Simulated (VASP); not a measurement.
Set up this calculation in VASP 6.6.1, as the native input.

```
Task                   : single point
Functional             : PBE
Dispersion             : D3(BJ)
Potentials or basis    : VASP PAW PBE potentials, release 64 (H)
Cutoff                 : 520 eV
k mesh                 : 3 × 3 × 1
Occupations            : gaussian, width 0.05 eV
Spin                   : no spin polarisation
Dipole correction      : yes
Further INCAR settings : ALGO = Normal; EDIFF = 1e-06; NBANDS = 8
```

The structure of H2 lies in POSCAR:

```
H
1.0
    6.5094894540      0.0000000000      0.0000000000
    0.0000000000      5.2564237872      0.0000000000
    0.0000000000      0.0000000000     25.0682471050
H
2
Direct
    0.7093244475      0.1660234837      0.6767226604
    0.6946970317      0.2110490821      0.7050581794
```

These files were run (other wordings do the same):

INCAR

```
SYSTEM = H
  PREC = Accurate
  ENCUT = 520
  EDIFF = 1E-6
  ISMEAR = 0
  SIGMA = 0.05
  LREAL = .FALSE.
  LASPH = .TRUE.
  NELM = 60
  ALGO = Normal
  ISIF = 2
  LWAVE = .FALSE.
  LCHARG = .TRUE.
  LDIPOL = .TRUE.
  IDIPOL = 3
  DIPOL = 0.5 0.5 0.691
  GGA = PE
  IVDW = 12
  LELF = .TRUE.
  LVHAR = .TRUE.
  LVACPOTAV = .TRUE.
  NBANDS = 8
```

KPOINTS

```
Automatic mesh
0
G
  3 3 1
  0 0 0
```

Potentials or basis: VASP PAW PBE potentials, release 64 (H).

The run is started by

```bash
$ cat potpaw_PBE.64/H/POTCAR > POTCAR
$ mpirun -np 1 vasp_std > vasp.out
```

Results of the run:

```
Largest force                          : 0.161 eV/Å
Gap between the frontier levels        : 10.00 eV, indirect (least direct gap 10.01 eV)
Dispersion energy per atom             : -0.002 eV
Ionisation potential of the upper face : 10.28 eV
```

It took 53 s on 1 thread of Intel(R) Xeon(R) 6975P-C (Granite Rapids), on a shared host, peak memory 0.65 GiB.
